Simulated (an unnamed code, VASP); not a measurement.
## Two plane-wave programs on As3I

```
As I
1.0
     5.10984    0.00000    0.00000
     0.00000    5.10984    0.00000
     0.00000    0.00000    3.44415
As I
3 1
Direct
  0.00000 0.50000 0.50000
  0.50000 0.00000 0.50000
  0.50000 0.50000 0.00000
  0.00000 0.00000 0.00000
```

Alike in both runs: functional PBE; k mesh 10 × 10 × 14; occupations gaussian, width 0.1 eV; no spin polarisation.

The unnamed code relaxed the structure, and its values are those at the end. VASP's run is a single point on that final structure, the one shown.

|  | VASP | unnamed code |
| --- | --- | --- |
| version | VASP 6.6.1 | unnamed code |
| potentials or method | VASP PAW PBE potentials, release 64 (As, I) | scalar-relativistic, plane waves, PAW |
| plane-wave cutoff (eV) | 520 | 420 |
| valence electrons in the cell | 22 | 62 |

```tsv
	VASP	unnamed code	unnamed code less VASP
gap on the k mesh at the Fermi level (eV)	none	none	-
pressure (GPa)	0.0	0.0	+0.03
```

A gap of «none» marks a metal or a gap that the smearing closes. VASP's potentials hold 22 valence electrons a cell and the unnamed code's 62, so a difference there can come from the potentials and not from the codes.

Neither program's run includes spin-orbit coupling.

Run times:

|  | unnamed code | VASP |
| --- | --- | --- |
| wall time | 213 s | not given |
| run on | 1 thread | 1 core |
| processor | Arm Neoverse V1 | Intel Xeon Platinum 8488C (Sapphire Rapids) |
| launch command | `dft run input.yaml --threads 1 --pin off --max-ram 2560MiB --backend cpu --events-out ev --progress --plain --runs-dir out` | `mpirun -np 1 vasp_std > vasp.out` |

Each run was timed once on a host shared with other jobs, which can slow it. The unnamed code's time covers its whole relaxation, of 6 steps. The unnamed code was a development build.
